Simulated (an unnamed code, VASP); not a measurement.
# One calculation of SiC, two programs

```
CELL_PARAMETERS angstrom
3.09695 0.00000 0.00000
0.00000 4.37974 0.00000
0.00000 0.00000 3.09695
ATOMIC_POSITIONS crystal
Si 0.00000 0.00000 0.00000
Si 0.50000 0.50000 0.50000
C 0.00000 0.25000 0.50000
C 0.50000 0.75000 0.00000
```

Alike in both runs: task single point; functional PBE0; k mesh 6 × 4 × 6; no spin polarisation.

|  | VASP | unnamed code |
| --- | --- | --- |
| version | VASP 6.6.1 | unnamed code |
| potentials or method | VASP PAW PBE potentials, release 64 (Si, C) | scalar-relativistic, plane waves, PAW |
| plane-wave cutoff (eV) | 520 | 420 |
| occupations | gaussian, width 0.01 eV | fixed |
| valence electrons in the cell | 16 | 16 |

```tsv
	VASP	unnamed code	unnamed code less VASP
gap on the k mesh at the Fermi level (eV)	2.97	2.95	-0.023
least direct gap on the mesh (eV)	2.98	2.96	-0.022
```

The unnamed code's warnings: stress exchange threshold loose, stress scf threshold loose.

Time and hardware:

|  | VASP | unnamed code |
| --- | --- | --- |
| wall time | not given | 12 s |
| run on | 1 core | 4 threads |
| processor | Intel Xeon 8259CL | Intel Xeon 6975P-C (Granite Rapids) |
| launch command | `mpirun -np 1 vasp_std > vasp.out` | `dft run input.yaml --threads 4 --pin off --max-ram 10240MiB --backend cpu --events-out ev --progress --plain --runs-dir out` |

Each time is that of a single run on a host shared with other jobs, which can slow it. A time includes anything else that the run computed. The unnamed code was a development build.
